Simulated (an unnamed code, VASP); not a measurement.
One calculation of BP, two programs

```
CELL_PARAMETERS angstrom
3.19555 0.00000 0.00000
-1.59777 2.76743 0.00000
0.00000 0.00000 21.32000
ATOMIC_POSITIONS crystal
B 0.33333 0.66667 0.64509
P 0.00000 0.00000 0.64393
```

Alike in both runs: task single point; functional PBEsol; dispersion D4; k mesh 12 × 12 × 1; occupations gaussian, width 0.04 eV; no spin polarisation.

```csv
,VASP,unnamed code
version,VASP 6.6.1,unnamed code
potentials or method,"VASP PAW PBE potentials, release 64 (B, P), cutoff 420 eV","scalar-relativistic, plane waves, PAW"
valence electrons in the cell,8,8
```

```tsv
	VASP	unnamed code	unnamed code less VASP
gap on the k mesh at the Fermi level (eV)	0.87	0.85	-0.013
least direct gap on the mesh (eV)	0.87	0.85	-0.013
rms of the force components (eV/Å)	0.038	0.038	+0.0003
```

VASP's potentials were made for PBE, not for PBEsol, and the unnamed code warns of the same on its side. Atom by atom the forces differ by 0.000 eV/Å (rms over components). The unnamed code's warnings: xc potential rough in thin density.

Time and hardware:

- unnamed code: 1.3 s of wall time on 2 threads of an Intel Xeon 6975P-C (Granite Rapids), started by `dft run input.yaml --threads 2 --pin off --max-ram 5120MiB --backend cpu --events-out ev --progress --plain --runs-dir out`.

Each time is that of a single run on a host shared with other jobs, which can slow it. A time includes anything else that the run computed. The unnamed code was a development build. These times show the scale of the cost.
